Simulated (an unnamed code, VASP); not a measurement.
# Ta2N: VASP beside the unnamed code

The input INCAR:

```
PREC     = Accurate       # precision mode
ENCUT    = 700            # plane-wave cutoff, eV
EDIFF    = 1E-6           # SCF threshold, eV
ISMEAR   = 0              # smearing method
SIGMA    = 0.15           # smearing width, eV
LREAL    = False          # projectors in reciprocal space
LASPH    = True           # aspherical terms in the spheres
NELM     = 120            # most SCF steps
ALGO     = Normal         # electronic algorithm
ISIF     = 2              # what is computed and relaxed
LWAVE    = False          # write WAVECAR
LCHARG   = False          # write CHGCAR
GGA      = CA             # functional
NBANDS   = 22             # bands
GGA_COMPAT= False
```

File KPOINTS:

```
Automatic mesh
0
Gamma
  18 18 10
```

Contents of POSCAR:

```
Ta2N
1.0
    3.0077926520      0.0000000000      0.0000000000
   -1.5038963260      2.6048248459      0.0000000000
    0.0000000000      0.0000000000      4.9607524209
Ta N
2 1
Direct
    0.6666666667      0.3333333333      0.7466885012
    0.3333333333      0.6666666667      0.2533114988
    0.0000000000      0.0000000000      0.0000000000
```

Input for the unnamed code:

```yaml
crystal:
  lattice:
    - [3.007792652, 0.0, 0.0]
    - [-1.503896326, 2.6048248459, 0.0]
    - [0.0, 0.0, 4.9607524209]
  atoms:
    - { symbol: Ta, position: [0.6666666667, 0.3333333333, 0.7466885012] }
    - { symbol: Ta, position: [0.3333333333, 0.6666666667, 0.2533114988] }
    - { symbol: "N", position: [0.0, 0.0, 0.0] }
basis:
  ecutwfc: 520.0
kpoints:
  mp_grid: { grid: [18, 18, 10] }
hamiltonian:
  xc: lda
  pseudopotentials: { kind: paw, paw: { folder: soft_1 } }
scf:
  occupations: { method: gaussian, width: 0.15 }
output:
  forces: true
  stress: true
  eigenvalues: true
  write_density: true
  write_potential: true
  elf: true
  volumetric_format: npy
```

Alike in both runs: task single point; functional LDA; k mesh 18 × 18 × 10; occupations gaussian, width 0.15 eV; no spin polarisation.

|  | VASP | unnamed code |
| --- | --- | --- |
| version | VASP 6.6.1 | unnamed code |
| potentials or method | VASP PAW LDA potentials, release 64 (Ta_sv_GW, N) | scalar-relativistic, plane waves, PAW |
| plane-wave cutoff (eV) | 700 | 520 |
| valence electrons in the cell | 31 | 31 |

|  | VASP | unnamed code | unnamed code less VASP |
| --- | --- | --- | --- |
| gap on the k mesh at the Fermi level (eV) | none | none | - |
| pressure (GPa) | 1.2 | 0.3 | -0.92 |
| traceless stress, the component that is largest in VASP (GPa) | -7.67 | -7.54 | +0.133 |
| rms of the force components (eV/Å) | 0.215 | 0.195 | -0.0201 |

The unnamed code warns that its potentials were made for another functional, while VASP's fit it. LDA's correlation is that of Perdew and Zunger in VASP and of Perdew and Wang (1992) in the unnamed code. Atom by atom the forces differ by 0.020 eV/Å (rms over components). A gap of «none» marks a metal or a gap that the smearing closes.

Neither program's run includes spin-orbit coupling.

Cost of the runs:

|  | VASP | unnamed code |
| --- | --- | --- |
| wall time | not given | 20 s |
| run on | 1 core | 2 threads |
| processor | Intel Xeon Platinum 8488C (Sapphire Rapids) | Arm Neoverse N1 |
| launch command | `mpirun -np 1 vasp_std > vasp.out` | `dft run input.yaml --threads 2 --pin off --max-ram 4096MiB --backend cpu --events-out ev --progress --plain --runs-dir out` |

Each run was timed once on a shared host, so it is rough. A run may also have computed things that aren't shown. The unnamed code was a development build. These times show the scale of the cost.
